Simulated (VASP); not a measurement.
Runs of VASP 6.6.1 on GaN. The structure is that of space group F-43m (No. 216), or close to it. The cells are those of the table. 

```tsv
task	cell	k mesh	cutoff (eV)	gap on the mesh (eV)	pressure (GPa)
single point	a = 3.117 Å, angles 60.0°, 2 atoms	10 × 10 × 10	520	(b)	8.3
single point	a = 3.171 Å, angles 60.0°, 2 atoms	10 × 10 × 10	600	1.84	-2.9
relaxation of cell and atoms	relaxed to -1 GPa from a = 3.150 Å, angles 60.0°, 2 atoms	10 × 10 × 10	600	1.91	-1.0
relaxation of cell and atoms	relaxed to 7 GPa from a = 3.150 Å, angles 60.0°, 2 atoms	10 × 10 × 10	600	2.15	7.0
single point	a = 3.072 Å, angles 60.0°, 2 atoms	10 × 10 × 10	600	2.46	19.3
single point	a = 3.156 Å, angles 60.0°, 2 atoms	10 × 10 × 10	600	1.94	0.0
single point	a = 3.129 Å, angles 60.0°, 2 atoms	10 × 10 × 10	520	2.10	(c)
relaxation of cell and atoms	relaxed to 20 GPa from a = 3.065 Å, angles 60.0°, 2 atoms	12 × 12 × 12	600	(a)	20.0
```

Alike in all rows: level LDA; potentials or basis VASP PAW LDA potentials, release 64 (Ga_d, N); no spin polarisation; smearing gaussian 0.01 eV.

Q: Fill in the values left out.

A: (a) 2.48; (b) 2.18; (c) 5.5.

Caveats: the cell stands under pressure (at least some runs); the cell is relaxed towards a set pressure, so the run minimises the enthalpy, not the energy (at least some runs).

A k mesh can miss the band edges, and the runs leave out spin-orbit coupling on Ga.

Wall time of the runs with 2 atoms in the input: LDA single point (5 runs), 11 to 30 s each; LDA cell relaxation (3 runs), 59 to 79 s each. They ran on one MPI rank of various Intel Xeon processors. Launch command: `mpirun -np 1 vasp_std > vasp.out`. The times give a sense of scale, and aren't a controlled comparison. The hosts were shared, so the times are rough.
